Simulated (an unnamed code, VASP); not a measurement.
ZnPd4F3 in VASP and in the unnamed code

File INCAR:

```
SYSTEM = ZnPd4F3
PREC     = Accurate       ! precision mode
ENCUT    = 600            ! plane-wave cutoff, eV
EDIFF    = 1E-7           ! SCF threshold, eV
ISMEAR   = 0              ! smearing method
SIGMA    = 0.1            ! smearing width, eV
LREAL    = .FALSE.        ! projectors in reciprocal space
LASPH    = .TRUE.         ! aspherical terms in the spheres
NELM     = 60             ! most SCF steps
ALGO     = Normal         ! electronic algorithm
ISIF     = 3              ! what is computed and relaxed
LWAVE    = .FALSE.        ! write WAVECAR
LCHARG   = .FALSE.        ! write CHGCAR
GGA      = PE             ! functional
IBRION   = 2              ! ionic algorithm
NSW      = 100            ! ionic steps
EDIFFG   = -0.01          ! ionic threshold
```

The input KPOINTS:

```
Automatic mesh
0
G
  8 8 6
  0 0 0
```

The input POSCAR:

```
ZnPd4F3
1.0
    4.4659039610      0.0000000000      0.0000000000
    0.0000000000      4.4659039610      0.0000000000
    0.0000000000      0.0000000000      5.7225530132
Zn Pd F
1 4 3
Direct
    0.0000000000      0.0000000000      0.5000000000
    0.0000000000      0.5000000000      0.7443985885
    0.5000000000      0.0000000000      0.7443985885
    0.0000000000      0.5000000000      0.2556014115
    0.5000000000      0.0000000000      0.2556014115
    0.0000000000      0.0000000000      0.0000000000
    0.5000000000      0.5000000000      0.7608119201
    0.5000000000      0.5000000000      0.2391880799
```

Input for the unnamed code:

```yaml
crystal:
  lattice:
    - [4.465903961, 0.0, 0.0]
    - [0.0, 4.465903961, 0.0]
    - [0.0, 0.0, 5.7225530132]
  atoms:
    - { symbol: Zn, position: [0.0, 0.0, 0.5] }
    - { symbol: Pd, position: [0.0, 0.5, 0.7443985885] }
    - { symbol: Pd, position: [0.5, 0.0, 0.7443985885] }
    - { symbol: Pd, position: [0.0, 0.5, 0.2556014115] }
    - { symbol: Pd, position: [0.5, 0.0, 0.2556014115] }
    - { symbol: F, position: [0.0, 0.0, 0.0] }
    - { symbol: F, position: [0.5, 0.5, 0.7608119201] }
    - { symbol: F, position: [0.5, 0.5, 0.2391880799] }
basis:
  ecutwfc: 420
kpoints:
  mp_grid: { grid: [8, 8, 6] }
hamiltonian:
  xc: pbe
scf:
  occupations: { method: gaussian, width: 0.1 }
output:
  forces: true
  stress: true
  eigenvalues: true
  write_density: true
  write_potential: true
  elf: true
  volumetric_format: npy
relax:
  adjacent_minimum: "off"
  f_tol: 0.01
  max_steps: 80
  cell: { stress_tol: 0.05 }
```

Change from the starting cell: species swapped into the EuCu4P3 type (P4/mmm, No. 123).

Alike in both runs: task relaxation of cell and atoms; functional PBE; k mesh 8 × 8 × 6; occupations gaussian, width 0.1 eV; no spin polarisation.

```csv
,VASP,unnamed code
version,VASP 6.6.1,unnamed code
potentials or method,"VASP PAW PBE potentials, release 64 (Zn, Pd, F)","scalar-relativistic, plane waves, PAW"
plane-wave cutoff (eV),600,420
valence electrons in the cell,73,105
```

|  | VASP | unnamed code | unnamed code less VASP |
| --- | --- | --- | --- |
| gap on the k mesh at the Fermi level, each at its own relaxed structure (eV) | none | none | - |
| relaxed volume (Å³/atom) | 14.18 | 14.22 | +0.041 |
| relaxed length of the cell vector where the two differ most in proportion (Å) | 5.681 | 5.699 | +0.0177 |

A gap of «none» marks a metal or a gap that the smearing closes. VASP's potentials hold 73 valence electrons a cell and the unnamed code's 105, so a difference there can come from the potentials and not from the codes.

Time and hardware:

|  | VASP | unnamed code |
| --- | --- | --- |
| wall time | not given | 102 s |
| run on | 1 core | 1 thread |
| processor | Intel Xeon 8259CL | Intel Xeon 6975P-C (Granite Rapids) |
| launch command | `mpirun -np 1 vasp_std > vasp.out` | `dft run input.yaml --threads 1 --pin off --max-ram 2560MiB --backend cpu --events-out ev --progress --plain --runs-dir out` |

Each run was timed once on a shared host, so it is rough. The unnamed code's time covers its whole relaxation, of 5 steps. The unnamed code was a development build. These times show the scale of the cost.
